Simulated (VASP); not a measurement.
# Li (P6_3/mmc) in VASP: further runs

The runs below take Li through electric field gradients, with PBE.

All numbers are computed with VASP 6.6.1; they aren't measurements. Logs are shortened: lines on timing, memory, paths and dates and some standing lists are left out, and cuts for length are marked.

## Step 1: The cell of the first run

Symmetry: P6_3/mmc, No. 194, hexagonal system. The conventional cell has a = 3.048 Å, b = 3.048 Å, c = 4.990 Å, α = 90.00°, β = 90.00°, γ = 120.00°. Li (site symmetry -6m2) has 12 Li at 3.05 Å within 4.0 Å.

This isn't the form of Li at room conditions, which is bcc.

## Step 2: Electric field gradients, PBE (20.07 Å³/atom)

INCAR reads:

```
SYSTEM = Li
  ALGO = Normal
  EDIFF = 1E-8
  ENCUT = 520
  GGA = PE
  ISIF = 2
  ISMEAR = -1
  LASPH = .True.
  LCHARG = .False.
  LEFG = .True.
  LREAL = .False.
  LWAVE = .False.
  NBANDS = 10
  NELM = 60
  PREC = Accurate
  SIGMA = 0.03
```

KPOINTS reads:

```
k-points
0
Gamma
  15 15 8
  0 0 0
```

POSCAR reads:

```
Li
1.0
    3.0480347320      0.0000000000      0.0000000000
   -1.5240173660      2.6396755095      0.0000000000
    0.0000000000      0.0000000000      4.9899164750
Li
2
Direct
    0.3333333333      0.6666666667      0.2500000000
    0.6666666667      0.3333333333      0.7500000000
```

Potentials or basis: VASP PAW PBE potentials, release 64 (Li_sv).

Command:

```console
$ cat potpaw_PBE.64/Li_sv/POTCAR > POTCAR
$ mpirun -np 1 vasp_std > vasp.out
```

OUTCAR:

```text
SYSTEM = Li
   EDIFF = 1E-8
   ENCUT = 520
   GGA = PE
   ISIF = 2
   ISMEAR = -1
   LASPH = .True.
   LREAL = .False.
   NELM = 60
   PREC = Accurate

 ion  position               nearest neighbor table
   1  0.333  0.667  0.250-
   2  0.667  0.333  0.750-

  LATTYP: Found a hexagonal cell.
 ALAT       =     3.0480347320
 C/A-ratio  =     1.6370930497

  Lattice vectors:

 A1 = (   3.0480347320,   0.0000000000,   0.0000000000)
 A2 = (  -1.5240173660,   2.6396755095,   0.0000000000)
 A3 = (   0.0000000000,   0.0000000000,   4.9899164750)

Analysis of symmetry for initial positions (statically):
=====================================================================
 Subroutine PRICEL returns:
 Original cell was already a primitive cell.

 Routine SETGRP: Setting up the symmetry group for a
 hexagonal supercell.

 Subroutine GETGRP returns: Found 24 space group operations
 (whereof 12 operations were pure point group operations)
 out of a pool of 24 trial point group operations.

The static configuration has the point symmetry D_3d.
 The point group associated with its full space group is D_6h.

Analysis of symmetry for dynamics (positions and initial velocities):
=====================================================================
 Subroutine PRICEL returns:
 Original cell was already a primitive cell.

 Routine SETGRP: Setting up the symmetry group for a
 hexagonal supercell.

 Subroutine GETGRP returns: Found 24 space group operations
 (whereof 12 operations were pure point group operations)
 out of a pool of 24 trial point group operations.

The dynamic configuration has the point symmetry D_3d.
 The point group associated with its full space group is D_6h.

 Subroutine INISYM returns: Found 24 space group operations
 (whereof 12 operations are pure point group operations),
 and found     1 'primitive' translations

----------------------------------------------------------------------------------------

                                     Primitive cell

  volume of cell :      40.1480

  direct lattice vectors                    reciprocal lattice vectors
     3.048034732  0.000000000  0.000000000     0.328080251  0.189417221  0.000000000
[... 133 lines left out ...]

 E-fermi :   0.6509     XC(G=0):  -7.0679

 val. band max:        0.6378163750   @ k =   0.4000   0.0667   0.3750
 cond. band min:       0.6610772796   @ k =   0.4000  -0.0000   0.5000
 fundamental gap:      0.0232609046
 Fermi energy:         0.6509405075

 k-point     1 :       0.0000    0.0000    0.0000
  band No.  band energies     occupation
      1     -45.8598      2.00000
      2     -45.8413      2.00000
      3      -2.9210      2.00000
      4       0.6179      1.50049
      5       3.5875      0.00000
      6      13.2195      0.00000
      7      13.2196      0.00000
      8      14.6223      0.00000
      9      14.6223      0.00000
     10      15.1803      0.00000
[... 287 lines left out ...]
 k-point    24 :       0.4000    0.2000    0.0000
  band No.  band energies     occupation
      1     -45.8389      2.00000
      2     -45.8353      2.00000
      3       1.1644      0.00000
      4       2.1714      0.00000
      5       4.9893      0.00000
      6       5.9870      0.00000
      7       6.9467      0.00000
      8       7.0468      0.00000
      9      10.8300      0.00000
     10      11.1183      0.00000

 [... further k-points ...]

------------------------ aborting loop because EDIFF is reached ----------------------------------------

  FORCE on cell =-STRESS in cart. coord.  units (eV):
  Direction    XX          YY          ZZ          XY          YZ          ZX
  --------------------------------------------------------------------------------------
  -------------------------------------------------------------------------------------
  Total        0.0053732      0.0053732      0.0169122      0.0000000     -0.0000000      0.0000000
  in kB        0.2144261      0.2144261      0.6749129      0.0000000     -0.0000000      0.0000000
  external PRESSURE =       0.3679217 kB  Pullay stress =       0.0000000 kB

 VOLUME and BASIS-vectors are now :
 -----------------------------------------------------------------------------
  energy-cutoff  :      520.00
  volume of cell :       40.15
      direct lattice vectors                 reciprocal lattice vectors
     3.048034732  0.000000000  0.000000000     0.328080251  0.189417221  0.000000000
    -1.524017366  2.639675509  0.000000000     0.000000000  0.378834442  0.000000000
     0.000000000  0.000000000  4.989916475     0.000000000  0.000000000  0.200404156

 POSITION                                       TOTAL-FORCE (eV/Angst)
 -----------------------------------------------------------------------------------
     -0.00000      1.75978      1.24748        -0.000000     -0.000000      0.000000
      1.52402      0.87989      3.74244         0.000000      0.000000     -0.000000
 -----------------------------------------------------------------------------------
    total drift:                               -0.000000      0.000000      0.000000

  FREE ENERGIE OF THE ION-ELECTRON SYSTEM (eV)
  ---------------------------------------------------
  free  energy   TOTEN  =        -3.8122350106 eV

  energy  without entropy=       -3.8089674442  energy(sigma->0) =       -3.81060123

 Electric field gradients (V/A^2)
---------------------------------------------------------------------
 ion       V_xx      V_yy      V_zz      V_xy      V_xz      V_yz
---------------------------------------------------------------------
   1       0.006     0.008    -0.014     0.002     0.000    -0.000
   2       0.006     0.008    -0.014     0.002    -0.000     0.000
---------------------------------------------------------------------

 Electric field gradients after diagonalization (V/A^2)
 (convention: |V_zz| > |V_xx| > |V_yy|)
----------------------------------------------------------------------
 ion       V_xx      V_yy      V_zz     asymmetry (V_yy - V_xx)/ V_zz
----------------------------------------------------------------------
   1       0.009     0.004    -0.014       0.385
   2       0.009     0.004    -0.014       0.385
----------------------------------------------------------------------

           NMR quadrupolar parameters

 Cq : quadrupolar parameter    Cq=e*Q*V_zz/h
 eta: asymmetry parameters     (V_yy - V_xx)/ V_zz
 Q  : nuclear electric quadrupole moment in mb (millibarn)
----------------------------------------------------------------------
 ion       Cq(MHz)       eta       Q (mb)
----------------------------------------------------------------------
   1      -0.000       0.385       1.000
   2      -0.000       0.385       1.000
----------------------------------------------------------------------
```

Wall time 19 s (1 thread of Intel Xeon 6975P-C (Granite Rapids), shared host); peak memory 0.17 GiB.

Results:

```
Free energy                             : -3.8122 eV
Band gap on the k mesh                  : zero (bands 3 and 4 overlap by 4.64 eV)
Largest electric field gradient by atom : under 0.05 V/Å² on every atom
```

Levels at points of the mesh, in eV from the Fermi level:
| k point | band 1 | band 2 | band 3 | band 4 | band 5 | band 6 |
| --- | --- | --- | --- | --- | --- | --- |
| (0.00, 0.00, 0.00) | -46.51 | -46.49 | -3.57 | -0.03 | 2.94 | 12.57 |
| (0.00, 0.00, 0.50) | -46.50 | -46.50 | -2.46 | -2.46 | 7.99 | 7.99 |

Caveat: the cutoff is under 1.25 times the usual one of these potentials, so pressure, stress and relaxed cells hold a basis-set (Pulay) error.

## Step 3: Electric field gradients, PBE (20.07 Å³/atom)

INCAR reads:

```
ALGO = Normal ; EDIFF = 1E-8
ENCUT = 520 ; GGA = PE
ISIF = 2 ; ISMEAR = -1
LASPH = T ; LCHARG = F
LEFG = T ; LREAL = F
LWAVE = F ; NBANDS = 10
NELM = 100 ; PREC = Accurate
SIGMA = 0.03
```

KPOINTS reads:

```
k-points
0
Gamma
  15 15 8
```

POSCAR is that of step 2.

Potentials or basis: VASP PAW PBE potentials, release 64 (Li_sv).

Command:

```console
$ cat potpaw_PBE.64/Li_sv/POTCAR > POTCAR
$ mpirun -np 1 vasp_std > vasp.out
```

OUTCAR:

```text
EDIFF = 1E-8
   ENCUT = 520
   GGA = PE
   ISIF = 2
   ISMEAR = -1
   LASPH = T
   LREAL = F
   NELM = 100
   PREC = Accurate

 ion  position               nearest neighbor table
   1  0.333  0.667  0.250-
   2  0.667  0.333  0.750-

  LATTYP: Found a hexagonal cell.
 ALAT       =     3.0480347320
 C/A-ratio  =     1.6370930497

  Lattice vectors:

 A1 = (   3.0480347320,   0.0000000000,   0.0000000000)
 A2 = (  -1.5240173660,   2.6396755095,   0.0000000000)
 A3 = (   0.0000000000,   0.0000000000,   4.9899164750)

Analysis of symmetry for initial positions (statically):
=====================================================================
 Subroutine PRICEL returns:
 Original cell was already a primitive cell.

 Routine SETGRP: Setting up the symmetry group for a
 hexagonal supercell.

[... 501 lines left out ...]
  energy-cutoff  :      520.00
  volume of cell :       40.15
      direct lattice vectors                 reciprocal lattice vectors
     3.048034732  0.000000000  0.000000000     0.328080251  0.189417221  0.000000000
    -1.524017366  2.639675509  0.000000000     0.000000000  0.378834442  0.000000000
     0.000000000  0.000000000  4.989916475     0.000000000  0.000000000  0.200404156

 POSITION                                       TOTAL-FORCE (eV/Angst)
 -----------------------------------------------------------------------------------
     -0.00000      1.75978      1.24748        -0.000000     -0.000000      0.000000
      1.52402      0.87989      3.74244         0.000000      0.000000     -0.000000
 -----------------------------------------------------------------------------------
    total drift:                               -0.000000      0.000000      0.000000

  FREE ENERGIE OF THE ION-ELECTRON SYSTEM (eV)
  ---------------------------------------------------
  free  energy   TOTEN  =        -3.8122350106 eV

  energy  without entropy=       -3.8089674442  energy(sigma->0) =       -3.81060123

 Electric field gradients (V/A^2)
---------------------------------------------------------------------
 ion       V_xx      V_yy      V_zz      V_xy      V_xz      V_yz
---------------------------------------------------------------------
   1       0.006     0.008    -0.014     0.002     0.000    -0.000
   2       0.006     0.008    -0.014     0.002    -0.000     0.000
---------------------------------------------------------------------

 Electric field gradients after diagonalization (V/A^2)
 (convention: |V_zz| > |V_xx| > |V_yy|)
----------------------------------------------------------------------
 ion       V_xx      V_yy      V_zz     asymmetry (V_yy - V_xx)/ V_zz
----------------------------------------------------------------------
   1       0.009     0.004    -0.014       0.385
   2       0.009     0.004    -0.014       0.385
----------------------------------------------------------------------

           NMR quadrupolar parameters

 Cq : quadrupolar parameter    Cq=e*Q*V_zz/h
 eta: asymmetry parameters     (V_yy - V_xx)/ V_zz
 Q  : nuclear electric quadrupole moment in mb (millibarn)
----------------------------------------------------------------------
 ion       Cq(MHz)       eta       Q (mb)
----------------------------------------------------------------------
   1      -0.000       0.385       1.000
   2      -0.000       0.385       1.000
----------------------------------------------------------------------
```

OSZICAR:

```text
N       E                     dE             d eps       ncg     rms          rms(c)
DAV:   1     0.179039767072E+02    0.17904E+02   -0.32089E+03  2700   0.568E+02
DAV:   2    -0.105967303308E+01   -0.18964E+02   -0.18528E+02  3464   0.110E+02
DAV:   3    -0.376779161607E+01   -0.27081E+01   -0.26894E+01  4550   0.323E+01
DAV:   4    -0.381515267706E+01   -0.47361E-01   -0.47319E-01  3462   0.453E+00
DAV:   5    -0.381557917185E+01   -0.42649E-03   -0.42647E-03  3644   0.432E-01    0.301E-01
DAV:   6    -0.381328234494E+01    0.22968E-02   -0.65367E-04  4678   0.113E-01    0.172E-01
DAV:   7    -0.381224481335E+01    0.10375E-02   -0.13534E-03  4984   0.165E-01    0.391E-02
DAV:   8    -0.381224543925E+01   -0.62590E-06   -0.19690E-05  3068   0.391E-02    0.201E-03
DAV:   9    -0.381223815497E+01    0.72843E-05   -0.10281E-06  4366   0.102E-02    0.588E-04
DAV:  10    -0.381223509411E+01    0.30609E-05   -0.47944E-08  3124   0.167E-03    0.152E-04
DAV:  11    -0.381223496628E+01    0.12783E-06   -0.25879E-09  2116   0.471E-04    0.542E-05
DAV:  12    -0.381223502449E+01   -0.58209E-07   -0.10046E-09  1662   0.297E-04    0.775E-06
DAV:  13    -0.381223500869E+01    0.15803E-07   -0.15151E-10  1514   0.138E-04    0.193E-06
DAV:  14    -0.381223501059E+01   -0.18998E-08   -0.27714E-11  1504   0.557E-05
   1 F= -.38122350E+01 E0= -.38106012E+01  d E =-.326757E-02
```

stdout:

```text
POSCAR found type information on POSCAR Li
 POSCAR found :  1 types and       2 ions
 scaLAPACK will be used
 LDA part: xc-table for (Slater+PW92), standard interpolation
 POSCAR, INCAR and KPOINTS ok, starting setup
 FFT: planning ... GRIDC
 FFT: planning ... GRID_SOFT
 FFT: planning ... GRID
 WAVECAR not read
 entering main loop
ion   1

ion   2
```

Wall time 18 s (1 thread of Intel Xeon 6975P-C (Granite Rapids), shared host); peak memory 0.17 GiB.

Results:

```yaml
Free_energy: -3.8122 eV
Band_gap_on_the_k_mesh: zero (bands 3 and 4 overlap by 4.64 eV)
Largest_electric_field_gradient_by_atom: under 0.05 V/Å² on every atom
```

Levels at points of the mesh, in eV from the Fermi level:
| k point | band 1 | band 2 | band 3 | band 4 | band 5 | band 6 |
| --- | --- | --- | --- | --- | --- | --- |
| (0.00, 0.00, 0.00) | -46.51 | -46.49 | -3.57 | -0.03 | 2.94 | 12.57 |
| (0.00, 0.00, 0.50) | -46.50 | -46.50 | -2.46 | -2.46 | 7.99 | 7.99 |

Caveat: the cutoff is under 1.25 times the usual one of these potentials, so pressure, stress and relaxed cells hold a basis-set (Pulay) error.

(Part 1 of 2 ends here.)

The gap in the log of VASP goes by the Fermi energy; the results here count the filled bands.